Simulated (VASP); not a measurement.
Wanted: the native input for a VASP 6.6.1 run.

```yaml
Task: relaxation of the atoms
Functional: PBE
Potentials_or_basis: VASP PAW PBE potentials, release 64 (B, N)
Cutoff: 520 eV
k_mesh: 10 × 10 × 10
Occupations: gaussian, width 0.02 eV
Spin: no spin polarisation
Dipole_correction: no
Further_INCAR_settings: ALGO = Normal; EDIFF = 1e-07; IBRION = 2; EDIFFG = -0.002; NSW = 60
```

The structure of BN lies in POSCAR:

```
BN
1.0
    0.0000000000      1.8301631833      1.8042461794
    1.8301631833      0.0000000000      1.8042461794
    1.8301631833      1.8301631833      0.0000000000
B N
1 1
Direct
    0.0000000000      0.0000000000      0.0000000000
    0.2500000000      0.2500000000      0.2500000000
```

This cell differs from its parent crystal: strained cell.

These files were run (other wordings do the same):

INCAR

```
PREC = Accurate
ENCUT = 520
EDIFF = 1E-7
ISMEAR = 0
SIGMA = 0.02
LREAL = F
LASPH = T
NELM = 120
ALGO = Normal
ISIF = 2
LWAVE = F
LCHARG = F
GGA = PE
IBRION = 2
NSW = 60
EDIFFG = -0.002
GGA_COMPAT = F
NELMIN = 4
```

KPOINTS

```
regular mesh
0
Gamma
  10 10 10
```

Potentials or basis: VASP PAW PBE potentials, release 64 (B, N).

Command:

```console
$ cat potpaw_PBE.64/B/POTCAR potpaw_PBE.64/N/POTCAR > POTCAR
$ mpirun -np 1 vasp_std > vasp.out
```

It gave:

```json
{
 "Pressure after relaxing": "-5.3 GPa",
 "Band gap on the k mesh": "4.19 eV (least direct gap 8.55 eV)"
}
```

Caveat: the cell differs from its parent crystal (strained cell).

Wall time 23 s on 1 thread of Intel(R) Xeon(R) Processor (Emerald Rapids), with other jobs on the host, peak memory 0.12 GiB.
